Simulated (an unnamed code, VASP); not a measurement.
# Eu in VASP and in the unnamed code

```
CELL_PARAMETERS angstrom
0.00000 2.92877 2.52998
2.92877 0.00000 2.52998
2.92877 2.92877 0.00000
ATOMIC_POSITIONS crystal
Eu 0.00000 0.00000 0.00000
```

Alike in both runs: task single point; functional r2SCAN; k mesh 11 × 11 × 11; occupations fermi-dirac, width 0.1 eV; collinear spin.

|  | VASP | unnamed code |
| --- | --- | --- |
| version | VASP 6.6.1 | unnamed code |
| potentials or method | VASP PAW PBE potentials, release 64 (Eu), cutoff 520 eV | plane waves, PAW |
| valence electrons in the cell | 17 | 17 |

|  | VASP | unnamed code | unnamed code less VASP |
| --- | --- | --- | --- |
| pressure (GPa) | -0.5 | -0.1 | +0.38 |
| traceless stress, the component that is largest in VASP (GPa) | 0.40 | 0.35 | -0.052 |
| net moment per atom (μB) | 7.85 | 7.89 | +0.041 |
| size of the moment on the site where the two differ most (μB) | 6.72 | 7.35 | +0.625 |

VASP's potentials were made for PBE, not for r2SCAN. Site moments also hang on the region over which each program counts them. The unnamed code's warnings: given moment on shells, stability check not made.

Neither program's run includes spin-orbit coupling.
